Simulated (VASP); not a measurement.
Mg3PN:

```
CELL_PARAMETERS angstrom
4.15155 0.00000 0.00000
0.00000 4.15155 0.00000
0.00000 0.00000 4.15155
ATOMIC_POSITIONS crystal
P 0.00000 0.00000 0.00000
N 0.50000 0.50000 0.50000
Mg 0.50000 0.50000 0.00000
Mg 0.50000 0.00000 0.50000
Mg 0.00000 0.50000 0.50000
```

Base run:

```yaml
Program: VASP 6.6.1
Functional: PBE
Potentials_or_basis: VASP PAW PBE potentials, release 64 (P, N, Mg)
Cutoff: 520 eV
k_mesh: 6 × 6 × 6
Occupations: fermi-dirac, width 0.02 eV
Spin: no spin polarisation
```

Its results: band gap on the k mesh 1.76 eV; pressure 1.9 GPa.

**Question.** The run is repeated on the same cell with these changes: functional from PBE to r2SCAN; occupations from fermi-dirac, width 0.02 eV to gaussian, width 0.01 eV. What comes out?

**Answer.** Band gap on the k mesh 2.19 eV; pressure -0.5 GPa.

Caveats: the PAW data sets were made with another functional, which shifts forces and pressure a little (at least some runs).

A k mesh can miss the band edges.

Wall times with 5 atoms in the input: PBE single point, 12 s; r2SCAN single point, 69 s. They ran on one MPI rank of Intel Xeon 8481C. Launch command: `mpirun -np 1 vasp_std > vasp.out`. This isn't a like-for-like benchmark. The hosts were shared with other jobs, which can slow a run.
